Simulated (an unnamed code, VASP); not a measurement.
# One calculation of TaCl3F, two programs

INCAR

```
SYSTEM = TaCl3F
PREC = Accurate ; ENCUT = 600
EDIFF = 1E-7 ; ISMEAR = 0
SIGMA = 0.15 ; LREAL = .FALSE.
LASPH = .TRUE. ; NELM = 120
ALGO = Normal ; ISIF = 3
LWAVE = .FALSE. ; LCHARG = .FALSE.
GGA = PE ; IBRION = 2
NSW = 36 ; EDIFFG = -0.08
GGA_COMPAT = .FALSE. ; NELMIN = 4
```

KPOINTS

```
Automatic mesh
0
G
  3 3 3
  0 0 0
```

POSCAR

```
TaCl3F
1.0
    4.9363725700      0.0000000000      0.0000000000
    0.0000000000      4.9363725700      0.0000000000
    0.0000000000      0.0000000000      4.9363725700
Ta Cl F
1 3 1
Direct
    0.5000000000      0.5000000000      0.5000000000
    0.5000000000      0.0000000000      0.0000000000
    0.0000000000      0.5000000000      0.0000000000
    0.0000000000      0.0000000000      0.5000000000
    0.0000000000      0.0000000000      0.0000000000
```

Input for the unnamed code:

```yaml
crystal:
  lattice:
    - [4.93637257, 0.0, 0.0]
    - [0.0, 4.93637257, 0.0]
    - [0.0, 0.0, 4.93637257]
  atoms:
    - { symbol: Ta, position: [0.5, 0.5, 0.5] }
    - { symbol: Cl, position: [0.5, 0.0, 0.0] }
    - { symbol: Cl, position: [0.0, 0.5, 0.0] }
    - { symbol: Cl, position: [0.0, 0.0, 0.5] }
    - { symbol: F, position: [0.0, 0.0, 0.0] }
basis:
  ecutwfc: 420
kpoints:
  mp_grid: { grid: [3, 3, 3] }
hamiltonian:
  xc: pbe
scf:
  occupations: { method: gaussian, width: 0.15 }
  lower_state_search: "off"
output:
  forces: true
  stress: true
  eigenvalues: true
relax:
  adjacent_minimum: "off"
  f_tol: 0.08
  max_steps: 16
  cell: { stress_tol: 0.8 }
```

Change from the starting cell: species swapped into the MgNi3B type (Pm-3m, No. 221).

Alike in both runs: task relaxation of cell and atoms; functional PBE; k mesh 3 × 3 × 3; occupations gaussian, width 0.15 eV; no spin polarisation.

|  | VASP | unnamed code |
| --- | --- | --- |
| version | VASP 6.6.1 | unnamed code |
| potentials or method | VASP PAW PBE potentials, release 64 (Ta_pv, Cl, F), cutoff 600 eV | scalar-relativistic, plane waves, PAW |
| valence electrons in the cell | 39 | 41 |

|  | VASP | unnamed code | unnamed code less VASP |
| --- | --- | --- | --- |
| gap on the k mesh at the Fermi level, each at its own relaxed structure (eV) | none | none | - |
| relaxed volume (Å³/atom) | 18.38 | 18.67 | +0.292 |
| relaxed cell length with the largest relative difference (Å) | 4.512 | 4.536 | +0.0238 |

A gap of «none» marks a metal or a gap that the smearing closes. VASP's potentials hold 39 valence electrons a cell and the unnamed code's 41, so a difference there can come from the potentials and not from the codes.

The k mesh is coarse, so the values compare programs but aren't converged. Spin-orbit coupling is off throughout. Noted on VASP's run: the volume moved by over 15 %.

Time and hardware:

|  | unnamed code | VASP |
| --- | --- | --- |
| wall time | 7.9 s | not given |
| run on | 1 thread | 1 core |
| processor | Arm Neoverse V1 | AMD EPYC 9R45 (Zen 5) |
| launch command | `dft run input.yaml --threads 1 --pin off --max-ram 2560MiB --backend cpu --events-out ev --progress --plain --runs-dir out` | `mpirun -np 1 vasp_std > vasp.out` |

Each run was timed once on a host shared with other jobs, which can slow it. The unnamed code's time covers its whole relaxation, of 5 steps. The unnamed code was a development build. These times show the scale of the cost.
